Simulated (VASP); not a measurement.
Input of a VASP 6.6.1 run:

INCAR

```
SYSTEM = MgS
PREC     = Accurate       ! precision mode
ENCUT    = 520            ! plane-wave cutoff, eV
EDIFF    = 1E-7           ! SCF threshold, eV
ISMEAR   = 0              ! smearing method
SIGMA    = 0.02           ! smearing width, eV
LREAL    = .FALSE.        ! projectors in reciprocal space
LASPH    = .TRUE.         ! aspherical terms in the spheres
NELM     = 120            ! most SCF steps
ALGO     = Normal         ! electronic algorithm
ISIF     = 2              ! what is computed and relaxed
LWAVE    = .FALSE.        ! write WAVECAR
LCHARG   = .FALSE.        ! write CHGCAR
IBRION   = 2              ! ionic algorithm
NSW      = 60             ! ionic steps
EDIFFG   = -0.002         ! ionic threshold
GGA_COMPAT= .FALSE.      
NELMIN   = 4
```

The input KPOINTS:

```
Automatic mesh
0
G
  6 6 6
  0 0 0
```

POSCAR

```
MgS
1.0
    0.0000000000      2.5392929386      2.5803320164
    2.5392929386      0.0000000000      2.5803320164
    2.5392929386      2.5392929386      0.0000000000
Mg S
1 1
Direct
    0.0000000000      0.0000000000      0.0000000000
    0.5000000000      0.5000000000      0.5000000000
```

Potentials or basis: VASP PAW LDA potentials, release 64 (Mg, S).

Run with:

```console
$ cat potpaw_LDA.64/Mg/POTCAR potpaw_LDA.64/S/POTCAR > POTCAR
$ mpirun -np 1 vasp_std > vasp.out
```

**Question.** Estimate the band gap on the k mesh.

**Answer.** 2.60 eV (least direct gap 3.91 eV).

Final structure:
```xyz
2
Lattice="0.0000 2.5393 2.5803 2.5393 0.0000 2.5803 2.5393 2.5393 0.0000" Properties=species:S:1:pos:R:3 pbc="T T T"
Mg    0.0000    0.0000    0.0000
S     2.5393    2.5393    2.5803
```

Caveat: the cell differs from its parent crystal (strained cell). A k mesh can miss the band edges.

Cost: the LDA relaxation behind this (2 atoms in its input) took 6.3 s (wall time) on one MPI rank of Intel Xeon (Emerald Rapids). The host was shared with other jobs.
